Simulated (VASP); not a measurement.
# HfN (Fm-3m) in VASP: single point with PBE+U

Aim: the single point of HfN with PBE+U.

Everything below comes from runs of VASP 6.6.1. Logs are shortened: lines on timing, memory, paths and dates and some standing lists are left out, and cuts for length are marked.

### 1 The cell of the first run

Symmetry: Fm-3m, No. 225, cubic system. The conventional cell has a = 4.518 Å, b = 4.518 Å, c = 4.518 Å, α = 90.00°, β = 90.00°, γ = 90.00°. Hf (site symmetry m-3m) has 6 N at 2.26 Å within 3.0 Å. N (site symmetry m-3m) has 6 Hf at 2.26 Å within 3.0 Å.

### 2 Single point, PBE+U

INCAR

```
PREC     = Accurate       # precision mode
ENCUT    = 600            # plane-wave cutoff, eV
EDIFF    = 1E-6           # SCF threshold, eV
ISMEAR   = 0              # smearing method
SIGMA    = 0.05           # smearing width, eV
LREAL    = False          # projectors in reciprocal space
LASPH    = True           # aspherical terms in the spheres
NELM     = 200            # most SCF steps
ALGO     = Normal         # electronic algorithm
ISIF     = 2              # what is computed and relaxed
LWAVE    = False          # write WAVECAR
LCHARG   = True           # write CHGCAR
LMAXMIX  = 4              # l up to which the mixer works
LDAU     = True           # DFT+U
LDAUTYPE = 2            
LDAUL    = 2 -1           # shell
LDAUU    = 2 0            # U, eV
LDAUJ    = 0 0          
LDAUPRINT= 1            
GGA      = PE             # functional
LELF     = True           # ELF
LVHAR    = True         
NBANDS   = 14             # bands
GGA_COMPAT= False
```

KPOINTS

```
regular mesh
0
Gamma
  10 10 10
```

POSCAR

```
HfN
1.0
    0.0000000000      2.2590026142      2.2590026142
    2.2590026142      0.0000000000      2.2590026142
    2.2590026142      2.2590026142      0.0000000000
Hf N
1 1
Direct
    0.5000000000      0.5000000000      0.5000000000
    0.0000000000      0.0000000000      0.0000000000
```

Potentials or basis: VASP PAW PBE potentials, release 64 (Hf_pv, N).

Command:

```
cat potpaw_PBE.64/Hf_pv/POTCAR potpaw_PBE.64/N/POTCAR > POTCAR
mpirun -np 1 vasp_std > vasp.out
```

OUTCAR:

```text
PREC = Accurate
   ENCUT = 600
   EDIFF = 1E-6
   ISMEAR = 0
   LREAL = False
   LASPH = True
   NELM = 200
   ISIF = 2
   GGA = PE

 ion  position               nearest neighbor table
   1  0.500  0.500  0.500-   2 2.26   2 2.26   2 2.26   2 2.26   2 2.26   2 2.26
   2  0.000  0.000  0.000-   1 2.26   1 2.26   1 2.26   1 2.26   1 2.26   1 2.26

  LATTYP: Found a face centered cubic cell.
 ALAT       =     4.5180052284

  Lattice vectors:

 A1 = (   0.0000000000,   2.2590026142,   2.2590026142)
 A2 = (   2.2590026142,   0.0000000000,   2.2590026142)
 A3 = (   2.2590026142,   2.2590026142,   0.0000000000)

Analysis of symmetry for initial positions (statically):
=====================================================================
 Subroutine PRICEL returns:
 Original cell was already a primitive cell.

 Routine SETGRP: Setting up the symmetry group for a
 face centered cubic supercell.

 Subroutine GETGRP returns: Found 48 space group operations
 (whereof 48 operations were pure point group operations)
 out of a pool of 48 trial point group operations.

The static configuration has the point symmetry O_h .

Analysis of symmetry for dynamics (positions and initial velocities):
=====================================================================
 Subroutine PRICEL returns:
 Original cell was already a primitive cell.

 Routine SETGRP: Setting up the symmetry group for a
 face centered cubic supercell.

 Subroutine GETGRP returns: Found 48 space group operations
 (whereof 48 operations were pure point group operations)
 out of a pool of 48 trial point group operations.

The dynamic configuration has the point symmetry O_h .

 Subroutine INISYM returns: Found 48 space group operations
 (whereof 48 operations are pure point group operations),
 and found     1 'primitive' translations

----------------------------------------------------------------------------------------

                                     Primitive cell

  volume of cell :      23.0558

  direct lattice vectors                    reciprocal lattice vectors
[... 153 lines left out ...]
  o =  0.1646  v =  0.0000  0.0000  0.0000  0.0000  0.0000  0.0000  0.9991  0.0000 -0.0417  0.0000      0.0000  0.0000  0.0000  0.0000  0.0000  0.0000  0.0000  0.0000  0.0000  0.0000
  o =  0.1646  v =  0.0000  0.0417  0.0000  0.9991 -0.0000  0.0000  0.0000  0.0000  0.0000  0.0000      0.0000  0.0000  0.0000  0.0000  0.0000  0.0000  0.0000  0.0000  0.0000  0.0000
  o =  0.1646  v =  0.0000  0.0000  0.0000  0.0000  0.0000  0.0000  0.0417  0.0000  0.9991 -0.0000      0.0000  0.0000  0.0000  0.0000  0.0000  0.0000  0.0000  0.0000  0.0000  0.0000
  o =  0.1646  v =  0.0000  0.0000  0.0000  0.0000  0.0000  1.0000  0.0000  0.0000  0.0000  0.0000      0.0000  0.0000  0.0000  0.0000  0.0000  0.0000  0.0000  0.0000  0.0000  0.0000
  o =  0.1646  v =  1.0000  0.0000  0.0000  0.0000  0.0000  0.0000  0.0000  0.0000  0.0000  0.0000      0.0000  0.0000  0.0000  0.0000  0.0000  0.0000  0.0000  0.0000  0.0000  0.0000
  o =  0.1872  v =  0.0000  0.0000  0.0000  0.0000  0.0000  0.0000 -0.0000  1.0000 -0.0000 -0.0012      0.0000  0.0000  0.0000  0.0000  0.0000  0.0000  0.0000  0.0000  0.0000  0.0000
  o =  0.1872  v =  0.0000 -0.0000  1.0000 -0.0000 -0.0012  0.0000  0.0000  0.0000  0.0000  0.0000      0.0000  0.0000  0.0000  0.0000  0.0000  0.0000  0.0000  0.0000  0.0000  0.0000
  o =  0.1872  v =  0.0000  0.0000 -0.0012 -0.0000 -1.0000  0.0000  0.0000  0.0000  0.0000  0.0000      0.0000  0.0000  0.0000  0.0000  0.0000  0.0000  0.0000  0.0000  0.0000  0.0000
  o =  0.1872  v =  0.0000  0.0000  0.0000  0.0000  0.0000  0.0000  0.0000 -0.0012 -0.0000 -1.0000      0.0000  0.0000  0.0000  0.0000  0.0000  0.0000  0.0000  0.0000  0.0000  0.0000

 number of electron      15.0000002 magnetization

 Free energy of the ion-electron system (eV)
  ---------------------------------------------------
  ext. energy  EPLUGINS =         0.00000000
  ---------------------------------------------------
  free energy    TOTEN  =       -20.29244329 eV

  energy without entropy =      -20.29102953  energy(sigma->0) =      -20.29173641

 E-fermi :   8.7918     XC(G=0): -12.7359

 val. band max:        8.7151395468   @ k =  -0.4000   0.3000   0.0000
 cond. band min:       8.7960157413   @ k =  -0.1000   0.1000   0.0000
 fundamental gap:      0.0808761945
 Fermi energy:         8.7917968206

 k-point     1 :       0.0000    0.0000    0.0000
  band No.  band energies     occupation
      1     -22.9163      2.00000
      2     -22.9163      2.00000
      3     -22.9163      2.00000
      4      -9.0133      2.00000
      5       5.5051      2.00000
      6       5.5051      2.00000
      7       5.5051      2.00000
      8       8.4924      2.00000
      9       8.4924      2.00000
     10       8.4924      2.00000
     11      10.2355      0.00000
     12      10.8269      0.00000
     13      10.8269      0.00000
     14      17.9395      0.00000
[... 377 lines left out ...]
      1     -23.5791      2.00000
      2     -23.1761      2.00000
      3     -23.1478      2.00000
      4      -7.5463      2.00000
      5       1.9239      2.00000
      6       3.9791      2.00000
      7       4.4284      2.00000
      8       6.2493      2.00000
      9      12.9390      0.00000
     10      13.2432      0.00000
     11      13.5949      0.00000
     12      13.6182      0.00000
     13      17.7992      0.00000
     14      19.7375      0.00000

 [... further k-points ...]

------------------------ aborting loop because EDIFF is reached ----------------------------------------

  FORCE on cell =-STRESS in cart. coord.  units (eV):
  Direction    XX          YY          ZZ          XY          YZ          ZX
  --------------------------------------------------------------------------------------
  -------------------------------------------------------------------------------------
  Total        1.5519447      1.5519447      1.5519447      0.0000000      0.0000000      0.0000000
  in kB      107.8466436    107.8466436    107.8466436      0.0000000      0.0000000      0.0000000
  external PRESSURE =     107.8466436 kB  Pullay stress =       0.0000000 kB

 VOLUME and BASIS-vectors are now :
 -----------------------------------------------------------------------------
  energy-cutoff  :      600.00
  volume of cell :       23.06
      direct lattice vectors                 reciprocal lattice vectors
     0.000000000  2.259002614  2.259002614    -0.221336619  0.221336619  0.221336619
     2.259002614  0.000000000  2.259002614     0.221336619 -0.221336619  0.221336619
     2.259002614  2.259002614  0.000000000     0.221336619  0.221336619 -0.221336619

 POSITION                                       TOTAL-FORCE (eV/Angst)
 -----------------------------------------------------------------------------------
      2.25900      2.25900      2.25900         0.000000     -0.000000      0.000000
      0.00000      0.00000      0.00000        -0.000000      0.000000     -0.000000
 -----------------------------------------------------------------------------------
    total drift:                                0.000000      0.000000      0.000000

  FREE ENERGIE OF THE ION-ELECTRON SYSTEM (eV)
  ---------------------------------------------------
  free  energy   TOTEN  =       -20.2924432851 eV

  energy  without entropy=      -20.2910295317  energy(sigma->0) =      -20.29173641
```

OSZICAR:

```text
N       E                     dE             d eps       ncg     rms          rms(c)
DAV:   1     0.366307356268E+02    0.36631E+02   -0.86595E+03  1316   0.115E+03
DAV:   2    -0.215981777730E+02   -0.58229E+02   -0.54265E+02  1696   0.252E+02
DAV:   3    -0.235815832217E+02   -0.19834E+01   -0.19746E+01  1526   0.372E+01
DAV:   4    -0.235892473915E+02   -0.76642E-02   -0.76612E-02  1598   0.258E+00
DAV:   5    -0.235893038387E+02   -0.56447E-04   -0.56447E-04  1546   0.202E-01    0.494E+01
DAV:   6    -0.203934833842E+02    0.31958E+01   -0.87399E+00  1496   0.237E+01    0.424E+01
DAV:   7    -0.203229818983E+02    0.70501E-01   -0.48676E-01  1646   0.621E+00    0.278E+01
DAV:   8    -0.203005242899E+02    0.22458E-01   -0.13241E-01  1532   0.323E+00    0.733E+00
DAV:   9    -0.202925532351E+02    0.79711E-02   -0.20772E-02  1526   0.122E+00    0.217E+00
DAV:  10    -0.202924675323E+02    0.85703E-04   -0.12375E-03  1728   0.335E-01    0.269E-01
DAV:  11    -0.202924463074E+02    0.21225E-04   -0.67508E-05  1546   0.826E-02    0.130E-01
DAV:  12    -0.202924437122E+02    0.25952E-05   -0.68579E-06  1740   0.224E-02    0.306E-02
DAV:  13    -0.202924432851E+02    0.42707E-06   -0.26133E-07   910   0.530E-03
   1 F= -.20292443E+02 E0= -.20291736E+02  d E =-.141375E-02
```

Wall time 21 s (1 thread of Intel Xeon (Emerald Rapids), shared host); peak memory 0.17 GiB.

What came out:

```yaml
Free_energy: -20.2924 eV
Pressure: 10.8 GPa
Band_gap_on_the_k_mesh: zero (an odd number of electrons rules out a gap without spin polarisation)
```

Levels at points of the mesh, in eV from the Fermi level:
| k point | band 4 | band 5 | band 6 | band 7 | band 8 | band 9 | band 10 | band 11 | band 12 | band 13 |
| --- | --- | --- | --- | --- | --- | --- | --- | --- | --- | --- |
| (0.00, 0.00, 0.00) | -17.81 | -3.29 | -3.29 | -3.29 | -0.30 | -0.30 | -0.30 | 1.44 | 2.04 | 2.04 |
| (0.50, 0.00, 0.00) | -15.06 | -9.13 | -6.29 | -6.29 | 3.24 | 3.79 | 3.79 | 4.02 | 8.84 | 8.84 |
| (0.50, 0.50, 0.00) | -16.60 | -5.74 | -3.97 | -3.97 | -3.83 | 4.19 | 5.48 | 5.66 | 5.66 | 7.74 |

Eigenvalues of the final occupation matrices:
```
    site  spin  trace               eigenvalues
site 1 d     1   0.87  0.16 0.16 0.16 0.19 0.19
site 1 d     2   0.87  0.16 0.16 0.16 0.19 0.19
```

Caveat: the cell stands under pressure; spin-orbit coupling is left out, which moves the levels of the heavy elements; an odd number of electrons without spin polarisation forces a metal; a magnetic or distorted state may lie lower; U without spin polarisation on a metal has little footing.

The gap in the log of VASP goes by the Fermi energy; the results here count the filled bands.